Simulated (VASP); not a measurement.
Input of a VASP 6.6.1 run:

File INCAR:

```
SYSTEM = AlP
PREC = Accurate ; ENCUT = 500
EDIFF = 1E-6 ; ISMEAR = 0
SIGMA = 0.01 ; LREAL = .False.
LASPH = .True. ; NELM = 120
ALGO = Normal ; ISIF = 2
LWAVE = .False. ; LCHARG = .True.
GGA = PE ; LELF = .True.
LVHAR = .True. ; NBANDS = 11
GGA_COMPAT = .False.
```

The input KPOINTS:

```
regular mesh
0
Gamma
  3 3 3
  0 0 0
```

The input POSCAR:

```
AlP
1.0
    0.0000000000      2.6861190000      2.6861190000
    2.6861190000      0.0000000000      2.6861190000
    2.6861190000      2.6861190000      0.0000000000
Al P
1 1
Direct
    0.0000000000      0.0000000000      0.0000000000
    0.2500000000      0.2500000000      0.2500000000
```

Potentials or basis: VASP PAW PBE potentials, release 64 (Al, P).

Command:

```sh
$ cat potpaw_PBE.64/Al/POTCAR potpaw_PBE.64/P/POTCAR > POTCAR
$ mpirun -np 1 vasp_std > vasp.out
```

Q: What does it give for the pressure?

A: 8.8 GPa.

Q: Predict the band gap on the k mesh.

A: 2.10 eV, indirect (least direct gap 3.71 eV).

Caveat: the k points lie up to 0.68 Å⁻¹ apart. A k mesh can miss the band edges.

The PBE single point behind this (2 atoms in its input) took 4.3 s on one MPI rank of AMD EPYC 7R43 (Zen 3). The host was shared with other jobs.
